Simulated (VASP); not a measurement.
# SnS2 (P-3m1) in VASP: single point with HSE06

Aim: the single point of SnS2 with HSE06.

Program: VASP 6.6.1. These are calculated values, not measurements. Logs are shortened: lines on timing, memory, paths and dates and some standing lists are left out, and cuts for length are marked.

## 1. The cell of the first run

Symmetry: P-3m1, No. 164, trigonal system. The conventional cell has a = 3.536 Å, b = 3.536 Å, c = 5.759 Å, α = 90.00°, β = 90.00°, γ = 120.00°. Within 3.3 Å of Sn (site symmetry -3m) lie 6 S at 2.53 Å. Within 3.3 Å of S (site symmetry 3m) lie 3 Sn at 2.53 Å.

## 2. Single point, HSE06 (strain -3.4%)

POSCAR reads:

```
SnS2
1.0
    3.5362917087      0.0000000000      0.0000000000
   -1.7681458544      3.0625184549      0.0000000000
    0.0000000000      0.0000000000      5.7591035504
Sn S
1 2
Direct
    0.0000000000      0.0000000000      0.0000000000
    0.3333333333      0.6666666667      0.2597739110
    0.6666666667      0.3333333333      0.7402260890
```

INCAR.step1 reads:

```
SYSTEM = SnS2
PREC = Accurate
ENCUT = 400
EDIFF = 1E-5
ISMEAR = 0
SIGMA = 0.01
LREAL = .FALSE.
LASPH = .TRUE.
NELM = 120
ALGO = Normal
ISIF = 2
LWAVE = .TRUE.
LCHARG = .FALSE.
GGA = PE
NBANDS = 20
GGA_COMPAT = .FALSE.
```

INCAR.step2 reads:

```
SYSTEM = SnS2
PREC = Accurate
ENCUT = 400
EDIFF = 1E-6
ISMEAR = 0
SIGMA = 0.01
LREAL = .FALSE.
LASPH = .TRUE.
NELM = 120
ALGO = Normal
ISIF = 2
LWAVE = .FALSE.
LCHARG = .FALSE.
GGA = PE
LHFCALC = .TRUE.
HFSCREEN = 0.2079
PRECFOCK = Normal
ISTART = 1
NBANDS = 20
GGA_COMPAT = .FALSE.
```

KPOINTS reads:

```
regular mesh
0
G
  6 6 4
  0 0 0
```

Potentials or basis: VASP PAW PBE potentials, release 64 (Sn_d, S).

On the command line:

```console
cat potpaw_PBE.64/Sn_d/POTCAR potpaw_PBE.64/S/POTCAR > POTCAR
cp INCAR.step1 INCAR
mpirun -np 1 vasp_std > vasp.out
cp INCAR.step2 INCAR
mpirun -np 1 vasp_std > vasp.out
```

OUTCAR:

```text
SYSTEM = SnS2
   PREC = Accurate
   ENCUT = 400
   EDIFF = 1E-6
   ISMEAR = 0
   LREAL = .FALSE.
   LASPH = .TRUE.
   NELM = 120
   ISIF = 2
   GGA = PE
   LHFCALC = .TRUE.
   HFSCREEN = 0.2079
   PRECFOCK = Normal
   ISTART = 1

 ion  position               nearest neighbor table
   1  0.000  0.000  0.000-   2 2.53   3 2.53   3 2.53   2 2.53   3 2.53   2 2.53
   2  0.333  0.667  0.260-   1 2.53   1 2.53   1 2.53
   3  0.667  0.333  0.740-   1 2.53   1 2.53   1 2.53

  LATTYP: Found a hexagonal cell.
 ALAT       =     3.5362917087
 C/A-ratio  =     1.6285714033

  Lattice vectors:

 A1 = (   3.5362917087,   0.0000000000,   0.0000000000)
 A2 = (  -1.7681458544,   3.0625184549,   0.0000000000)
 A3 = (   0.0000000000,   0.0000000000,   5.7591035504)

Analysis of symmetry for initial positions (statically):
=====================================================================
 Subroutine PRICEL returns:
 Original cell was already a primitive cell.

 Routine SETGRP: Setting up the symmetry group for a
 hexagonal supercell.

 Subroutine GETGRP returns: Found 12 space group operations
 (whereof 12 operations were pure point group operations)
 out of a pool of 24 trial point group operations.

The static configuration has the point symmetry D_3d.

Analysis of symmetry for dynamics (positions and initial velocities):
=====================================================================
 Subroutine PRICEL returns:
 Original cell was already a primitive cell.

 Routine SETGRP: Setting up the symmetry group for a
 hexagonal supercell.

 Subroutine GETGRP returns: Found 12 space group operations
 (whereof 12 operations were pure point group operations)
 out of a pool of 24 trial point group operations.

The dynamic configuration has the point symmetry D_3d.

 Subroutine INISYM returns: Found 12 space group operations
 (whereof 12 operations are pure point group operations),
 and found     1 'primitive' translations

----------------------------------------------------------------------------------------

                                     Primitive cell

  volume of cell :      62.3709

  direct lattice vectors                    reciprocal lattice vectors
     3.536291709  0.000000000  0.000000000     0.282782101  0.163264322  0.000000000
    -1.768145854  3.062518455  0.000000000     0.000000000  0.326528645  0.000000000
     0.000000000  0.000000000  5.759103550     0.000000000  0.000000000  0.173638135

  length of vectors
     3.536291709  3.536291709  5.759103550     0.326528645  0.326528645  0.173638135

  position of ions in fractional coordinates (direct lattice)
     0.000000000  0.000000000  0.000000000
     0.333333333  0.666666667  0.259773911
     0.666666667  0.333333333  0.740226089

  ion indices of the primitive-cell ions
   primitive index   ion index
                 1           1
                 2           2
                 3           3

----------------------------------------------------------------------------------------

 KPOINTS: regular mesh

Automatic generation of k-mesh.
 Grid dimensions read from file:
 generate k-points for:    6    6    4

 Generating k-lattice:

  Cartesian coordinates                     Fractional coordinates (reciprocal lattice)
     0.047130350  0.027210720  0.000000000     0.166666667  0.000000000  0.000000000
     0.000000000  0.054421441  0.000000000     0.000000000  0.166666667  0.000000000
     0.000000000  0.000000000  0.043409534     0.000000000  0.000000000  0.250000000

  Length of vectors
     0.054421441  0.054421441  0.043409534

  Shift w.r.t. Gamma in fractional coordinates (k-lattice)
     0.000000000  0.000000000  0.000000000

 Subroutine IBZKPT returns following result:
 ===========================================

 Found     24 irreducible k-points:

 Following reciprocal coordinates:
            Coordinates               Weight
  0.000000  0.000000  0.000000      1.000000
  0.166667  0.000000  0.000000      6.000000
  0.333333  0.000000  0.000000      6.000000
  0.500000  0.000000  0.000000      3.000000
  0.166667  0.166667  0.000000      6.000000
  0.333333  0.166667  0.000000     12.000000
[... 16 lines left out ...]
  0.333333  0.166667  0.500000     12.000000
  0.333333  0.333333  0.500000      2.000000
   k-points           NKPTS =     24   k-points in BZ     NKDIM =    144   number of bands    NBANDS=     20
   number of dos      NEDOS =    301   number of ions     NIONS =      3
   total plane-waves  NPLWV =  23040
   dimension x,y,z NGX =    24 NGY =   24 NGZ =   40
   dimension x,y,z NGXF=    48 NGYF=   48 NGZF=   80
   ions per type =               1   2
   NGX,Y,Z   is equivalent  to a cutoff of  11.28, 11.28, 11.55 a.u.
   NGXF,Y,Z  is equivalent  to a cutoff of  22.57, 22.57, 23.09 a.u.
 SYSTEM =  SnS2
   PREC   = accura    normal or accurate (medium, high low for compatibility)
   ISTART =      1    job   : 0-new  1-cont  2-samecut
   ICHARG =      0    charge: 1-file 2-atom 10-const
   ISPIN  =      1    spin polarized calculation?
   LNONCOLLINEAR =      F non collinear calculations
   LSORBIT =      F    spin-orbit coupling
   LASPH  =      T    aspherical Exc in radial PAW
   ENCUT  =  400.0 eV  29.40 Ry    5.42 a.u.   5.77  5.77  9.39*2*pi/ulx,y,z
   NELM   =    120;   NELMIN=  2; NELMDL=  0     # of ELM steps
   EDIFF  = 0.1E-05   stopping-criterion for ELM
   LREAL  =      F    real-space projection
   EDIFFG = 0.1E-04   stopping-criterion for IOM
   NSW    =      0    number of steps for IOM
   IBRION =     -1    ionic relax: 0-MD 1-quasi-New 2-CG
   NFREE  =      0    steps in history (QN), initial steepest desc. (CG)
   ISIF   =      2    stress and relaxation
   ISYM   =      3    0-nonsym 1-usesym 2-fastsym
   POTIM  = 0.5000    time-step for ionic-motion
   TEBEG  =    0.0;   TEEND  =   0.0 temperature during run
   PSTRESS=    0.0 pullay stress
   NELECT =      26.0000    total number of electrons
   NUPDOWN=      -1.0000    fix difference up-down
   EMIN   =  10.00;   EMAX   =-10.00  energy-range for DOS
   EFERMI =   0.00;   METHOD = LEGACY
   ISMEAR =     0;   SIGMA  =   0.01  broadening in eV -4-tet -1-fermi 0-gaus
   EFERMI_NEDOS =   21; number of points for ismear=-14 and -15
   IALGO  =     38    algorithm
   IMIX   =      1    mixing-type and parameters
     AMIX     =   0.40;   BMIX     =  1.00
     AMIX_MAG =   1.60;   BMIX_MAG =  1.00
  volume/ion in A,a.u.               =      20.79       140.30
  Fermi-wavevector in a.u.,A,eV,Ry     =   1.222941  2.311023 20.348654  1.495584
  Thomas-Fermi vector in A             =   2.358069
   LORBIT       =      0    0 simple, 1 ext, 2 COOP (PROOUT), +10 PAW based schemes
   GGA     = PE    functional components
   LHFCALC =     T    Hartree Fock is set to
   PRECFOCK=normal    Normal, Fast or Accurate (Low or Medium for compatibility)
   ENCUT4O =  -1.0   cutoff for four orbital integrals eV
   NKREDX  =     1    reduce k-point grid by
   NKREDY  =     1    reduce k-point grid by
   NKREDZ  =     1    reduce k-point grid by
   AEXX    =    0.2500 exact exchange contribution
   HFSCREEN=    0.2079 screening length (either q_TF or 0.3 A-1)
   HFSCREENC=   0.2079 screening length for correlation (either q_TF or 0.3 A-1)
   ENCUTFOCK=  -1.0 apply spherical cutoff to Coloumb kernel
   IVDW    =     0    specifies the selected vdW correction
   LEPSILON=     F    determine dielectric tensor
   LRPA    =     F    only Hartree local field effects (RPA)
 non-spin polarized calculation
 Gauss-broadening in eV      SIGMA  =   0.01
  energy-cutoff  :      400.00
  volume of cell :       62.37
 maximum number of plane-waves:      1152
 NGX is ok and might be reduce to    24

 number of electron      26.0000001 magnetization

 Free energy of the ion-electron system (eV)
  ---------------------------------------------------
  ext. energy  EPLUGINS =         0.00000000
  ---------------------------------------------------
  free energy    TOTEN  =       -16.03823692 eV

  energy without entropy =      -16.03823692  energy(sigma->0) =      -16.03823692

 E-fermi :   5.1821     XC(G=0):  -8.3389

 val. band max:        5.1239865704   @ k =   0.1667   0.0000   0.2500
 cond. band min:       7.4913527463   @ k =   0.5000   0.0000   0.2500
 fundamental gap:      2.3673661759
 Fermi energy:         5.1821135336

 k-point     1 :       0.0000    0.0000    0.0000
  band No.  band energies     occupation
      1     -17.8323      2.00000
      2     -17.8323      2.00000
      3     -17.7465      2.00000
      4     -17.7182      2.00000
      5     -17.7182      2.00000
      6     -10.5817      2.00000
[... 12 lines left out ...]
     19      16.0788      0.00000
     20      16.0788      0.00000

 k-point     2 :       0.1667    0.0000    0.0000
  band No.  band energies     occupation
      1     -17.8578      2.00000
      2     -17.8130      2.00000
      3     -17.7369      2.00000
      4     -17.7254      2.00000
      5     -17.7152      2.00000
      6     -10.2104      2.00000
[... 12 lines left out ...]
     19      15.2196      0.00000
     20      16.3121      0.00000

 k-point     3 :       0.3333    0.0000    0.0000
  band No.  band energies     occupation
      1     -17.9157      2.00000
      2     -17.7895      2.00000
      3     -17.7611      2.00000
      4     -17.6935      2.00000
      5     -17.6888      2.00000
      6      -9.1894      2.00000
[... 12 lines left out ...]
     19      16.1393      0.00000
     20      17.0900      0.00000

 k-point     4 :       0.5000    0.0000    0.0000
  band No.  band energies     occupation
      1     -17.9460      2.00000
      2     -17.7856      2.00000
      3     -17.7726      2.00000
      4     -17.6744      2.00000
      5     -17.6696      2.00000
      6      -8.2488      2.00000
[... 429 lines left out ...]
 k-point    23 :       0.3333    0.1667    0.5000
  band No.  band energies     occupation
      1     -17.9160      2.00000
      2     -17.8113      2.00000
      3     -17.7547      2.00000
      4     -17.6981      2.00000
      5     -17.6704      2.00000
      6      -8.1793      2.00000
[... 12 lines left out ...]
     19      15.3832      0.00000
     20      17.0695      0.00000

 k-point    24 :       0.3333    0.3333    0.5000
  band No.  band energies     occupation
      1     -17.8678      2.00000
      2     -17.8678      2.00000
      3     -17.7206      2.00000
      4     -17.7206      2.00000
      5     -17.6755      2.00000
      6      -7.5044      2.00000
[... 12 lines left out ...]
     19      16.3173      0.00000
     20      16.3533      0.00000

------------------------ aborting loop because EDIFF is reached ----------------------------------------

  FORCE on cell =-STRESS in cart. coord.  units (eV):
  Direction    XX          YY          ZZ          XY          YZ          ZX
  --------------------------------------------------------------------------------------
  -------------------------------------------------------------------------------------
  Total        2.8637590      2.8637590      0.9301474     -0.0000000      0.0000000      0.0000000
  in kB       73.5640045     73.5640045     23.8935485     -0.0000000      0.0000000      0.0000000
  external PRESSURE =      57.0071859 kB  Pullay stress =       0.0000000 kB

 VOLUME and BASIS-vectors are now :
 -----------------------------------------------------------------------------
  energy-cutoff  :      400.00
  volume of cell :       62.37
      direct lattice vectors                 reciprocal lattice vectors
     3.536291709  0.000000000  0.000000000     0.282782101  0.163264322  0.000000000
    -1.768145854  3.062518455  0.000000000     0.000000000  0.326528645  0.000000000
     0.000000000  0.000000000  5.759103550     0.000000000  0.000000000  0.173638135

 POSITION                                       TOTAL-FORCE (eV/Angst)
 -----------------------------------------------------------------------------------
      0.00000      0.00000      0.00000        -0.000000      0.000000      0.000000
     -0.00000      2.04168      1.49606         0.000000      0.000000     -0.259034
      1.76815      1.02084      4.26304        -0.000000      0.000000      0.259034
 -----------------------------------------------------------------------------------
    total drift:                               -0.000000      0.000000     -0.000000

  FREE ENERGIE OF THE ION-ELECTRON SYSTEM (eV)
  ---------------------------------------------------
  free  energy   TOTEN  =       -16.0382369177 eV

  energy  without entropy=      -16.0382369177  energy(sigma->0) =      -16.03823692
```

Run time: 1.7 h. Hardware: 1 thread of Intel Xeon 8259CL, shared host; peak memory 0.28 GiB.

What came out:

```
Free energy            : -16.0382 eV
Pressure               : 5.7 GPa
Largest force          : 0.259 eV/Å
Band gap on the k mesh : 2.37 eV (least direct gap 2.87 eV)
```

Forces in eV/Å, atoms in the order of the input:
```
Sn   0.000  0.000  0.000
S    0.000  0.000 -0.259
S    0.000  0.000  0.259
```

Levels at points of the mesh, in eV from the valence-band top:
| k point | band 11 | band 12 | band 13 | band 14 | band 15 | band 16 |
| --- | --- | --- | --- | --- | --- | --- |
| (0.00, 0.00, 0.00) | -0.26 | -0.26 | -0.12 | 3.40 | 4.90 | 6.88 |
| (0.50, 0.00, 0.00) | -2.81 | -1.47 | -0.25 | 2.75 | 5.51 | 6.61 |
| (0.00, 0.00, 0.50) | -0.69 | -0.05 | -0.05 | 4.81 | 5.03 | 6.51 |
| (0.50, 0.00, 0.50) | -2.18 | -0.98 | -0.77 | 2.38 | 5.48 | 6.37 |

Caveat: the cell differs from its parent crystal (strain -3.4%); the cell stands under pressure; the PAW data sets were made with another functional, which shifts forces and pressure a little; spin-orbit coupling is left out, which moves the levels of the heavy elements.
